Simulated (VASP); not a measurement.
# KPt (P-6m2) in VASP: a series of runs, part 2 of 2

VASP 6.6.1. Earlier steps stand in the parts before.

### Step 4. Relaxation of cell and atoms, r2SCAN, target pressure 10 GPa, at which the enthalpy is minimised

POSCAR

```
KPt
1.0
    3.0008472788      0.0000000000      0.0000000000
   -1.5004236394      2.5988099763      0.0000000000
    0.0000000000      0.0000000000      5.3455780000
Pt K
1 1
Direct
    0.6666666667      0.3333333333      0.0000000000
    0.0000000000      0.0000000000      0.5000000000
```

INCAR.step1

```
PREC = Accurate ; ENCUT = 600
ISMEAR = -1 ; SIGMA = 0.05
LREAL = F ; LASPH = T
NELM = 60 ; GGA = PE
ALGO = Normal ; EDIFF = 1E-4
LWAVE = T ; LCHARG = F
```

INCAR.step2

```
PREC = Accurate ; ENCUT = 600
EDIFF = 1E-7 ; ISMEAR = -1
SIGMA = 0.05 ; LREAL = F
LASPH = T ; NELM = 60
ALGO = Normal ; ISIF = 3
LWAVE = F ; LCHARG = F
METAGGA = R2SCAN ; LMIXTAU = T
IBRION = 2 ; NSW = 60
EDIFFG = -0.01 ; PSTRESS = 100.0
ISTART = 1
```

KPOINTS

```
Automatic mesh
0
Gamma
  10 10 5
```

Potentials or basis: VASP PAW PBE potentials, release 64 (Pt, K_sv).

Launch:

```
> cat potpaw_PBE.64/Pt/POTCAR potpaw_PBE.64/K_sv/POTCAR > POTCAR
> cp INCAR.step1 INCAR
> mpirun -np 1 vasp_std > vasp.out
> cp INCAR.step2 INCAR
> mpirun -np 1 vasp_std > vasp.out
```

OUTCAR:

```text
PREC = Accurate
   ENCUT = 600
   EDIFF = 1E-7
   ISMEAR = -1
   LREAL = F
   LASPH = T
   NELM = 60
   ISIF = 3
   METAGGA = R2SCAN
   IBRION = 2
   NSW = 60
   EDIFFG = -0.01
   PSTRESS = 100.0
   ISTART = 1

 ion  position               nearest neighbor table
   1  0.667  0.333  0.000-   2 3.19   2 3.19   2 3.19   2 3.19   2 3.19   2 3.19
   2  0.000  0.000  0.500-   1 3.19   1 3.19   1 3.19   1 3.19   1 3.19   1 3.19

  LATTYP: Found a hexagonal cell.
 ALAT       =     3.0008472788
 C/A-ratio  =     1.7813562315

  Lattice vectors:

 A1 = (   3.0008472788,   0.0000000000,   0.0000000000)
 A2 = (  -1.5004236394,   2.5988099763,   0.0000000000)
 A3 = (   0.0000000000,   0.0000000000,   5.3455780000)

Analysis of symmetry for initial positions (statically):
=====================================================================
 Subroutine PRICEL returns:
 Original cell was already a primitive cell.

 Routine SETGRP: Setting up the symmetry group for a
 hexagonal supercell.

 Subroutine GETGRP returns: Found 12 space group operations
 (whereof 12 operations were pure point group operations)
 out of a pool of 24 trial point group operations.

The static configuration has the point symmetry D_3h.

Analysis of symmetry for dynamics (positions and initial velocities):
[... 425 lines left out ...]

 number of electron      19.0000001 magnetization

 Free energy of the ion-electron system (eV)
  ---------------------------------------------------
  ext. energy  EPLUGINS =         0.00000000
  ---------------------------------------------------
  free energy    TOTEN  =       -56.99281298 eV

  energy without entropy =      -56.98059061  energy(sigma->0) =      -56.98670180

 E-fermi :   7.0185     XC(G=0): -12.0759

 val. band max:        6.9853235999   @ k =   0.3000   0.1000   0.2000
 cond. band min:       7.0274066312   @ k =   0.3000   0.1000   0.4000
 fundamental gap:      0.0420830313
 Fermi energy:         7.0184893645

 k-point     1 :       0.0000    0.0000    0.0000
  band No.  band energies     occupation
      1     -27.5817      2.00000
      2      -9.9962      2.00000
      3      -8.6423      2.00000
      4      -8.6423      2.00000
      5      -0.7662      2.00000
      6       2.8879      2.00000
      7       3.9555      2.00000
      8       3.9555      2.00000
      9       5.6764      2.00000
     10       5.6764      2.00000
     11       8.7457      0.00000
     12       9.1598      0.00000
     13      12.6426      0.00000
[... 354 lines left out ...]
  band No.  band energies     occupation
      1     -26.8339      2.00000
      2     -11.5389      2.00000
      3      -9.5092      2.00000
      4      -9.3163      2.00000
      5       1.6520      2.00000
      6       2.7294      2.00000
      7       4.0781      2.00000
      8       4.7928      2.00000
      9       5.7231      2.00000
     10       8.0563      0.00000
     11       9.1264      0.00000
     12       9.8246      0.00000
     13      12.1491      0.00000

 [... further k-points ...]

------------------------ aborting loop because EDIFF is reached ----------------------------------------

  FORCE on cell =-STRESS in cart. coord.  units (eV):
  Direction    XX          YY          ZZ          XY          YZ          ZX
  --------------------------------------------------------------------------------------
  -------------------------------------------------------------------------------------
  Total        2.2745738      2.2745738      2.2754781      0.0000000     -0.0000000      0.0000000
  in kB      100.0694598    100.0694598    100.1092413      0.0000000     -0.0000000      0.0000000
  external PRESSURE =       0.0827203 kB  Pullay stress =     100.0000000 kB
[... 21 lines left out ...]
  energy  without entropy=      -56.9805906105  energy(sigma->0) =      -56.98670180

  enthalpy is  TOTEN    =       -54.7198179740 eV   P V=        2.2729950077

 reached required accuracy - stopping structural energy minimisation
```

Wall time 7.6 min (1 thread of Intel Xeon 6975P-C, shared host); peak memory 0.21 GiB.

Results:

- Free energy: -56.9928 eV
- Relaxed volume: 18.21 Å³/atom
- Relaxed cell: a = 2.854 Å, b = 2.854 Å, c = 5.162 Å, α = 90.00°, β = 90.00°, γ = 120.00°
- Space group after relaxing (to 0.1 Å): P-6m2 (No. 187)
- Energy change on relaxing (the run minimises the enthalpy): +52.1 meV/atom
- Ionic steps: 8
- Pressure after relaxing: 10.0 GPa
- Band gap on the k mesh: zero (an odd number of electrons rules out a gap without spin polarisation)

Step by step:
```
step  energy change (eV)  largest force (eV/Å)  pressure (GPa)  volume (Å³)
   1              0.0000                0.0000           -1.92        41.69
   2              0.4591                0.0000           24.68        33.01
   3              0.1036                0.0000            9.90        36.46
   4              0.1099                0.0000           10.23        36.36
   5              0.1094                0.0000           10.28        36.34
   6              0.1095                0.0000           10.28        36.33
   7              0.0996                0.0000            9.76        36.49
   8              0.1042                0.0000           10.01        36.42
```

Final structure:
```
Pt K
1.0
     2.85415    0.00000    0.00000
    -1.42708    2.47177    0.00000
     0.00000    0.00000    5.16208
Pt K
1 1
Direct
  0.66667 0.33333 0.00000
  0.00000 0.00000 0.50000
```

Caveat: the cell is relaxed towards a set pressure, so the run minimises the enthalpy, not the energy; the PAW data sets were made with another functional, which shifts forces and pressure a little; spin-orbit coupling is left out, which moves the levels of the heavy elements.

### Step 5. Overview

```tsv
cell	gap on the mesh (eV)	pressure (GPa)
relaxed to 2 GPa	none	2.0
relaxed to 5 GPa	none	5.1
relaxed to 10 GPa	none	10.0
```

Alike in all rows: task relaxation of cell and atoms; level r2SCAN; potentials or basis VASP PAW PBE potentials, release 64 (Pt, K_sv); no spin polarisation; k mesh 10 × 10 × 5; cutoff (eV) 600; smearing fermi-dirac 0.05 eV.

Caveats: the cell is relaxed towards a set pressure, so the run minimises the enthalpy, not the energy; the PAW data sets were made with another functional, which shifts forces and pressure a little; spin-orbit coupling is left out, which moves the levels of the heavy elements.

Absolute energies hang on the potentials; compare differences alone.

The gap in the log of VASP goes by the Fermi energy; the results here count the filled bands.